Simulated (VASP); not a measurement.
AlB2N3: relaxation of cell and atoms with PBE

The system is AlB2N3.

```
Al B N
1.0
    -1.35617    1.35617    5.45736
     1.35617   -1.35617    5.45736
     1.35617    1.35617   -5.45736
Al B N
1 2 3
Direct
  0.50000 0.50000 0.00000
  0.81984 0.81984 0.00000
  0.18016 0.18016 0.00000
  0.00000 0.00000 0.00000
  0.68010 0.68010 0.00000
  0.31990 0.31990 0.00000
```

```json
{
  "Program": "VASP 6.6.1",
  "Task": "relaxation of cell and atoms",
  "Functional": "PBE",
  "Potentials or basis": "VASP PAW PBE potentials, release 64 (Al, B, N)",
  "Cutoff": "600 eV",
  "k mesh": "14 × 14 × 14",
  "Occupations": "gaussian, width 0.02 eV",
  "Spin": "no spin polarisation",
  "Dipole correction": "no",
  "Further INCAR settings": "ALGO = Normal; EDIFF = 1e-07; IBRION = 2; EDIFFG = -0.01; NSW = 100; ISIF = 3"
}
```

The relaxed volume is 6.68 Å³/atom. The relaxed cell is a = 5.783 Å, b = 5.783 Å, c = 5.783 Å, α = 152.89°, β = 152.89°, γ = 38.71°. The space group after relaxing (to 0.1 Å) is I4/mmm (No. 139). The energy gained by relaxing is 0.0 meV/atom and the ionic steps are 4. The pressure after relaxing is 0.1 GPa. The largest force after relaxing is 0.006 eV/Å and the band gap on the k mesh is 0.87 eV (least direct gap 2.38 eV).

Forces on the atoms (eV/Å):
```
Al   0.000  0.000  0.000
B    0.000  0.000  0.004
B    0.000  0.000 -0.004
N    0.000  0.000  0.000
N    0.000  0.000 -0.006
N    0.000  0.000  0.006
```

The path:
```csv
step,energy change (eV),largest force (eV/Å),pressure (GPa),volume (Å³)
1,0.0000,0.0424,-0.12,40.15
2,-0.0001,0.0457,-0.18,40.12
3,-0.0001,0.0157,-0.16,40.13
4,-0.0001,0.0056,0.12,40.09
```

Final structure:
```
CELL_PARAMETERS angstrom
-1.35532 1.35532 5.45588
1.35532 -1.35532 5.45588
1.35532 1.35532 -5.45588
ATOMIC_POSITIONS crystal
Al 0.50000 0.50000 0.00000
B 0.82002 0.82002 0.00000
B 0.17998 0.17998 0.00000
N 0.00000 0.00000 0.00000
N 0.68004 0.68004 0.00000
N 0.31996 0.31996 0.00000
```

Levels at points of the mesh, in eV from the valence-band top:
| k point | band 8 | band 9 | band 10 | band 11 | band 12 | band 13 | band 14 | band 15 | band 16 |
| --- | --- | --- | --- | --- | --- | --- | --- | --- | --- |
| (0.00, 0.00, 0.00) | -2.75 | -2.75 | -2.21 | -0.15 | -0.15 | 2.23 | 3.60 | 7.14 | 7.90 |
| (0.50, 0.00, 0.00) | -4.03 | -1.84 | -1.49 | -1.29 | -0.95 | 3.76 | 4.35 | 5.03 | 5.47 |
| (0.50, 0.50, 0.00) | -6.11 | -5.86 | -5.27 | -4.79 | -3.39 | 0.87 | 5.10 | 6.62 | 7.32 |
| (0.50, 0.50, 0.50) | -2.41 | -1.64 | -1.64 | -1.19 | -1.19 | 1.89 | 6.01 | 6.58 | 7.30 |

Run time: 27 min on 1 thread of Oxide Virtual Turin-like Processor, with other jobs on the host, peak memory 0.45 GiB.

A k mesh can miss the band edges.
